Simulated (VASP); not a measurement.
# EuCr (Pm-3m) in VASP: single point with r2SCAN

Aim: the single point of EuCr with r2SCAN.

Program: VASP 6.6.1. These are calculated values, not measurements. Logs are shortened: lines on timing, memory, paths and dates and some standing lists are left out, and cuts for length are marked.

## 1. The cell of the first run

The structure is cubic, space group Pm-3m (No. 221). Conventional cell: a = 3.682 Å, b = 3.682 Å, c = 3.682 Å, α = 90.00°, β = 90.00°, γ = 90.00°. Cr (site symmetry m-3m) has 8 Eu at 3.19 Å and 6 Cr at 3.68 Å within 4.2 Å. Within 4.2 Å of Eu (site symmetry m-3m) lie 8 Cr at 3.19 Å and 6 Eu at 3.68 Å.

## 2. Single point, r2SCAN

POSCAR reads:

```
EuCr
1.0
    3.6816445100      0.0000000000      0.0000000000
    0.0000000000      3.6816445100      0.0000000000
    0.0000000000      0.0000000000      3.6816445100
Cr Eu
1 1
Direct
    0.5000000000      0.5000000000      0.5000000000
    0.0000000000      0.0000000000      0.0000000000
```

INCAR.step1 reads:

```
ALGO     = Normal         # electronic algorithm
EDIFF    = 1E-5           # SCF threshold, eV
ENCUT    = 800            # plane-wave cutoff, eV
GGA      = PE             # functional
GGA_COMPAT= False        
ISMEAR   = 1              # smearing method
LASPH    = True           # aspherical terms in the spheres
LCHARG   = False          # write CHGCAR
LMAXMIX  = 6              # l up to which the mixer works
LREAL    = False          # projectors in reciprocal space
LWAVE    = True           # write WAVECAR
NBANDS   = 22             # bands
NELM     = 200            # most SCF steps
PREC     = Accurate       # precision mode
SIGMA    = 0.2469         # smearing width, eV
```

INCAR.step2 reads:

```
ALGO     = Normal         # electronic algorithm
EDIFF    = 1E-6           # SCF threshold, eV
ENCUT    = 800            # plane-wave cutoff, eV
GGA_COMPAT= False        
ISIF     = 2              # what is computed and relaxed
ISMEAR   = 1              # smearing method
ISTART   = 1            
LASPH    = True           # aspherical terms in the spheres
LCHARG   = True           # write CHGCAR
LELF     = True           # ELF
LMAXMIX  = 6              # l up to which the mixer works
LMIXTAU  = True         
LREAL    = False          # projectors in reciprocal space
LVHAR    = True         
LWAVE    = False          # write WAVECAR
METAGGA  = R2SCAN         # meta-GGA
NBANDS   = 22             # bands
NELM     = 200            # most SCF steps
PREC     = Accurate       # precision mode
SIGMA    = 0.2469         # smearing width, eV
```

KPOINTS reads:

```
Automatic mesh
0
Gamma
  5 5 5
  0.5 0.5 0.5
```

Potentials or basis: VASP PAW PBE potentials, release 64 (Cr_pv, Eu).

On the command line:

```console
$ cat potpaw_PBE.64/Cr_pv/POTCAR potpaw_PBE.64/Eu/POTCAR > POTCAR
$ cp INCAR.step1 INCAR
$ mpirun -np 1 vasp_std > vasp.out
$ cp INCAR.step2 INCAR
$ mpirun -np 1 vasp_std > vasp.out
```

OUTCAR:

```text
EDIFF = 1E-6
   ENCUT = 800
   ISIF = 2
   ISMEAR = 1
   ISTART = 1
   LASPH = True
   LREAL = False
   METAGGA = R2SCAN
   NELM = 200
   PREC = Accurate

 ion  position               nearest neighbor table
   1  0.500  0.500  0.500-   2 3.19   2 3.19   2 3.19   2 3.19   2 3.19   2 3.19   2 3.19   2 3.19

   2  0.000  0.000  0.000-   1 3.19   1 3.19   1 3.19   1 3.19   1 3.19   1 3.19   1 3.19   1 3.19

  LATTYP: Found a simple cubic cell.
 ALAT       =     3.6816445100

  Lattice vectors:

 A1 = (   3.6816445100,   0.0000000000,   0.0000000000)
 A2 = (   0.0000000000,   3.6816445100,   0.0000000000)
 A3 = (   0.0000000000,   0.0000000000,   3.6816445100)

Analysis of symmetry for initial positions (statically):
=====================================================================
 Subroutine PRICEL returns:
 Original cell was already a primitive cell.

 Routine SETGRP: Setting up the symmetry group for a
 simple cubic supercell.

 Subroutine GETGRP returns: Found 48 space group operations
 (whereof 48 operations were pure point group operations)
 out of a pool of 48 trial point group operations.

The static configuration has the point symmetry O_h .

Analysis of symmetry for dynamics (positions and initial velocities):
=====================================================================
 Subroutine PRICEL returns:
 Original cell was already a primitive cell.

 Routine SETGRP: Setting up the symmetry group for a
 simple cubic supercell.

 Subroutine GETGRP returns: Found 48 space group operations
 (whereof 48 operations were pure point group operations)
 out of a pool of 48 trial point group operations.

The dynamic configuration has the point symmetry O_h .

 Subroutine INISYM returns: Found 48 space group operations
 (whereof 48 operations are pure point group operations),
 and found     1 'primitive' translations

----------------------------------------------------------------------------------------

                                     Primitive cell

  volume of cell :      49.9029

  direct lattice vectors                    reciprocal lattice vectors
     3.681644510  0.000000000  0.000000000     0.271617751  0.000000000  0.000000000
     0.000000000  3.681644510  0.000000000     0.000000000  0.271617751  0.000000000
     0.000000000  0.000000000  3.681644510     0.000000000  0.000000000  0.271617751

  length of vectors
     3.681644510  3.681644510  3.681644510     0.271617751  0.271617751  0.271617751

  position of ions in fractional coordinates (direct lattice)
     0.500000000  0.500000000  0.500000000
     0.000000000  0.000000000  0.000000000

  ion indices of the primitive-cell ions
   primitive index   ion index
                 1           1
                 2           2

----------------------------------------------------------------------------------------

 KPOINTS: Automatic mesh

Automatic generation of k-mesh.
 Grid dimensions read from file:
 generate k-points for:    5    5    5

 Generating k-lattice:

  Cartesian coordinates                     Fractional coordinates (reciprocal lattice)
     0.054323550  0.000000000  0.000000000     0.200000000  0.000000000  0.000000000
     0.000000000  0.054323550  0.000000000     0.000000000  0.200000000  0.000000000
     0.000000000  0.000000000  0.054323550     0.000000000  0.000000000  0.200000000

  Length of vectors
     0.054323550  0.054323550  0.054323550

  Shift w.r.t. Gamma in fractional coordinates (k-lattice)
     0.500000000  0.500000000  0.500000000

 Subroutine IBZKPT returns following result:
 ===========================================

 Found     10 irreducible k-points:

 Following reciprocal coordinates:
            Coordinates               Weight
  0.100000  0.100000  0.100000      8.000000
  0.300000  0.100000  0.100000     24.000000
  0.500000  0.100000  0.100000     12.000000
  0.300000  0.300000  0.100000     24.000000
  0.500000  0.300000  0.100000     24.000000
  0.500000  0.500000  0.100000      6.000000
  0.300000  0.300000  0.300000      8.000000
  0.500000  0.300000  0.300000     12.000000
  0.500000  0.500000  0.300000      6.000000
  0.500000  0.500000  0.500000      1.000000
   k-points           NKPTS =     10   k-points in BZ     NKDIM =     10   number of bands    NBANDS=     22
   number of dos      NEDOS =    301   number of ions     NIONS =      2
   total plane-waves  NPLWV =  46656
   dimension x,y,z NGX =    36 NGY =   36 NGZ =   36
   dimension x,y,z NGXF=    72 NGYF=   72 NGZF=   72
   ions per type =               1   1
   NGX,Y,Z   is equivalent  to a cutoff of  16.26, 16.26, 16.26 a.u.
   NGXF,Y,Z  is equivalent  to a cutoff of  32.51, 32.51, 32.51 a.u.
 SYSTEM =  unknown system
   PREC   = accura    normal or accurate (medium, high low for compatibility)
   ISTART =      1    job   : 0-new  1-cont  2-samecut
   ICHARG =      0    charge: 1-file 2-atom 10-const
   ISPIN  =      1    spin polarized calculation?
   LNONCOLLINEAR =      F non collinear calculations
   LSORBIT =      F    spin-orbit coupling
   LASPH  =      T    aspherical Exc in radial PAW
   ENCUT  =  800.0 eV  58.80 Ry    7.67 a.u.   8.49  8.49  8.49*2*pi/ulx,y,z
   NELM   =    200;   NELMIN=  2; NELMDL=  0     # of ELM steps
   EDIFF  = 0.1E-05   stopping-criterion for ELM
   LREAL  =      F    real-space projection
   EDIFFG = 0.1E-04   stopping-criterion for IOM
   NSW    =      0    number of steps for IOM
   IBRION =     -1    ionic relax: 0-MD 1-quasi-New 2-CG
   NFREE  =      0    steps in history (QN), initial steepest desc. (CG)
   ISIF   =      2    stress and relaxation
   ISYM   =      2    0-nonsym 1-usesym 2-fastsym
   POTIM  = 0.5000    time-step for ionic-motion
   TEBEG  =    0.0;   TEEND  =   0.0 temperature during run
   PSTRESS=    0.0 pullay stress
   NELECT =      29.0000    total number of electrons
   NUPDOWN=      -1.0000    fix difference up-down
   EMIN   =  10.00;   EMAX   =-10.00  energy-range for DOS
   EFERMI =   0.00;   METHOD = LEGACY
   ISMEAR =     1;   SIGMA  =   0.25  broadening in eV -4-tet -1-fermi 0-gaus
   EFERMI_NEDOS =   21; number of points for ismear=-14 and -15
   IALGO  =     38    algorithm
   IMIX   =      4    mixing-type and parameters
     AMIX     =   0.40;   BMIX     =  1.00
     AMIX_MAG =   1.60;   BMIX_MAG =  1.00
  volume/ion in A,a.u.               =      24.95       168.38
  Fermi-wavevector in a.u.,A,eV,Ry     =   1.366152  2.581653 25.393518  1.866371
  Thomas-Fermi vector in A             =   2.492318
   LORBIT       =      0    0 simple, 1 ext, 2 COOP (PROOUT), +10 PAW based schemes
   METAGGA = R2SCAN    functional components
   LHFCALC =     F    Hartree Fock is set to
   AEXX    =    0.0000 exact exchange contribution
   IVDW    =     0    specifies the selected vdW correction
   LEPSILON=     F    determine dielectric tensor
   LRPA    =     F    only Hartree local field effects (RPA)
 non-spin polarized calculation
 Methfessel and Paxton  Order N= 1 SIGMA  =   0.25
  energy-cutoff  :      800.00
  volume of cell :       49.90
 maximum number of plane-waves:      2575
 NGX is ok and might be reduce to    36
   NGX = 17   NGY = 17   NGZ = 17

 number of electron      29.0000001 magnetization

 Free energy of the ion-electron system (eV)
  ---------------------------------------------------
  ext. energy  EPLUGINS =         0.00000000
  ---------------------------------------------------
  free energy    TOTEN  =       -43.97280511 eV

  energy without entropy =      -43.94276416  energy(sigma->0) =      -43.96279146

 E-fermi :   3.7662     XC(G=0): -11.3316

 val. band max:        3.7368782090   @ k =   0.5000   0.3000   0.3000
 cond. band min:       3.7677980045   @ k =   0.5000   0.5000   0.1000
 fundamental gap:      0.0309197955
 Fermi energy:         3.7662280325

 k-point     1 :       0.1000    0.1000    0.1000
  band No.  band energies     occupation
      1     -40.4897      2.00000
      2     -40.4890      2.00000
      3     -40.4890      2.00000
      4     -38.0005      2.00000
      5     -16.2164      2.00000
      6     -16.2041      2.00000
[... 14 lines left out ...]
     21       6.5823     -0.00000
     22       6.5825     -0.00000

 k-point     2 :       0.3000    0.1000    0.1000
  band No.  band energies     occupation
      1     -40.4958      2.00000
      2     -40.4887      2.00000
      3     -40.4886      2.00000
      4     -37.9849      2.00000
      5     -16.4623      2.00000
      6     -16.1866      2.00000
[... 14 lines left out ...]
     21       5.9066     -0.00000
     22       6.2267     -0.00000

 k-point     3 :       0.5000    0.1000    0.1000
  band No.  band energies     occupation
      1     -40.4998      2.00000
      2     -40.4883      2.00000
      3     -40.4883      2.00000
      4     -37.9753      2.00000
      5     -16.6119      2.00000
      6     -16.1712      2.00000
[... 14 lines left out ...]
     21       5.2378     -0.00000
     22       5.9172     -0.00000

 k-point     4 :       0.3000    0.3000    0.1000
  band No.  band energies     occupation
      1     -40.4950      2.00000
      2     -40.4939      2.00000
      3     -40.4881      2.00000
      4     -37.9717      2.00000
      5     -16.4360      2.00000
      6     -16.4156      2.00000
[... 14 lines left out ...]
     21       5.7959     -0.00000
     22       6.2980     -0.00000

 k-point     5 :       0.5000    0.3000    0.1000
  band No.  band energies     occupation
      1     -40.4980      2.00000
      2     -40.4936      2.00000
      3     -40.4879      2.00000
      4     -37.9634      2.00000
      5     -16.5685      2.00000
      6     -16.4031      2.00000
[... 14 lines left out ...]
     21       5.2952     -0.00000
     22       6.2760     -0.00000

 k-point     6 :       0.5000    0.5000    0.1000
  band No.  band energies     occupation
      1     -40.4969      2.00000
      2     -40.4969      2.00000
      3     -40.4876      2.00000
      4     -37.9561      2.00000
      5     -16.5413      2.00000
      6     -16.5413      2.00000
[... 14 lines left out ...]
     21       5.7092     -0.00000
     22       5.7092     -0.00000

 k-point     7 :       0.3000    0.3000    0.3000
  band No.  band energies     occupation
      1     -40.4941      2.00000
      2     -40.4934      2.00000
      3     -40.4934      2.00000
      4     -37.9586      2.00000
      5     -16.4058      2.00000
      6     -16.3900      2.00000
[... 14 lines left out ...]
     21       5.8171     -0.00000
     22       5.8171     -0.00000

 k-point     8 :       0.5000    0.3000    0.3000
  band No.  band energies     occupation
      1     -40.4970      2.00000
      2     -40.4932      2.00000
      3     -40.4930      2.00000
      4     -37.9505      2.00000
      5     -16.5348      2.00000
      6     -16.3786      2.00000
[... 14 lines left out ...]
     21       5.2650     -0.00000
     22       5.5295     -0.00000

 k-point     9 :       0.5000    0.5000    0.3000
  band No.  band energies     occupation
      1     -40.4963      2.00000
      2     -40.4963      2.00000
      3     -40.4928      2.00000
      4     -37.9425      2.00000
      5     -16.5137      2.00000
      6     -16.5137      2.00000
[... 14 lines left out ...]
     21       5.2285     -0.00000
     22       5.2285     -0.00000

 k-point    10 :       0.5000    0.5000    0.5000
  band No.  band energies     occupation
      1     -40.4960      2.00000
      2     -40.4960      2.00000
      3     -40.4960      2.00000
      4     -37.9340      2.00000
      5     -16.4966      2.00000
      6     -16.4965      2.00000
[... 14 lines left out ...]
     21       5.1807     -0.00000
     22       5.1828     -0.00000

------------------------ aborting loop because EDIFF is reached ----------------------------------------

  FORCE on cell =-STRESS in cart. coord.  units (eV):
  Direction    XX          YY          ZZ          XY          YZ          ZX
  --------------------------------------------------------------------------------------
  -------------------------------------------------------------------------------------
  Total       -4.2636300     -4.2636300     -4.2636300      0.0000000      0.0000000     -0.0000000
  in kB     -136.8877338   -136.8877338   -136.8877338      0.0000000      0.0000000     -0.0000000
  external PRESSURE =    -136.8877338 kB  Pullay stress =       0.0000000 kB

 VOLUME and BASIS-vectors are now :
 -----------------------------------------------------------------------------
  energy-cutoff  :      800.00
  volume of cell :       49.90
      direct lattice vectors                 reciprocal lattice vectors
     3.681644510  0.000000000  0.000000000     0.271617751  0.000000000  0.000000000
     0.000000000  3.681644510  0.000000000     0.000000000  0.271617751  0.000000000
     0.000000000  0.000000000  3.681644510     0.000000000  0.000000000  0.271617751

 POSITION                                       TOTAL-FORCE (eV/Angst)
 -----------------------------------------------------------------------------------
      1.84082      1.84082      1.84082         0.000000      0.000000      0.000000
      0.00000      0.00000      0.00000         0.000000      0.000000      0.000000
 -----------------------------------------------------------------------------------
    total drift:                                0.000000      0.000000      0.000000

  FREE ENERGIE OF THE ION-ELECTRON SYSTEM (eV)
  ---------------------------------------------------
  free  energy   TOTEN  =       -43.9728051109 eV

  energy  without entropy=      -43.9427641640  energy(sigma->0) =      -43.96279146
```

Run time: 2.2 min. Hardware: 1 thread of Intel Xeon Platinum 8488C (Sapphire Rapids), shared host; peak memory 0.24 GiB.

Results:

```
Free energy            : -43.9728 eV
Pressure               : -13.7 GPa
Band gap on the k mesh : zero (an odd number of electrons rules out a gap without spin polarisation)
```

Levels at points of the mesh, in eV from the Fermi level:
```
           k point  band 12  band 13  band 14  band 15  band 16  band 17
(0.50, 0.50, 0.50)    -0.22    -0.22    -0.22    -0.09    -0.09    -0.09
```

Caveat: the cell stands under tension; the PAW data sets were made with another functional, which shifts forces and pressure a little; spin-orbit coupling is left out, which moves the levels of the heavy elements; the run has no spin polarisation; semilocal functionals describe open f shells poorly, which spoils levels, moments and volumes.

The gap in the log of VASP goes by the Fermi energy; the results here count the filled bands.